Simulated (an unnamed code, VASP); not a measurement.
**One calculation of GaSb, two programs**

```
Ga Sb
1.0
    -1.51288    2.60576    2.80413
     1.51288   -2.60576    2.80413
     1.51288    2.60576   -2.80413
Ga Sb
1 1
Cartesian
  0.0000 0.0000 0.0000
  0.0000 0.0000 2.8041
```

Change from the starting cell: strain +e along x and -e along y -0.0400, strain +e along z and -e/2 along x and y +0.0000.

Alike in both runs: task single point; functional LDA; k mesh 16 × 16 × 16; occupations gaussian, width 0.15 eV; no spin polarisation.

|  | VASP | unnamed code |
| --- | --- | --- |
| version | VASP 6.6.1 | unnamed code |
| potentials or method | VASP PAW LDA potentials, release 64 (Ga_d, Sb) | scalar-relativistic, plane waves, PAW |
| plane-wave cutoff (eV) | 520 | 420 |
| valence electrons in the cell | 18 | 28 |

|  | VASP | unnamed code | unnamed code less VASP |
| --- | --- | --- | --- |
| gap on the k mesh at the Fermi level (eV) | none | none | - |
| pressure (GPa) | 0.4 | 0.2 | -0.20 |
| traceless stress, the component that is largest in VASP (GPa) | 1.63 | 1.60 | -0.032 |

The unnamed code warns that its potentials were made for another functional, while VASP's fit it. LDA's correlation is that of Perdew and Zunger in VASP and of Perdew and Wang (1992) in the unnamed code. A gap of «none» marks a metal or a gap that the smearing closes. VASP's potentials hold 18 valence electrons a cell and the unnamed code's 28, so a difference there can come from the potentials and not from the codes.

Neither program's run includes spin-orbit coupling.

How long it took:

- unnamed code: 35 s of wall time on 2 threads of an Arm Neoverse N1, started by `dft run input.yaml --threads 2 --pin off --max-ram 4096MiB --backend cpu --events-out ev --progress --plain --runs-dir out`.

Each time is that of a single run on a host shared with other jobs, which can slow it. A time includes anything else that the run computed. The unnamed code was a development build.
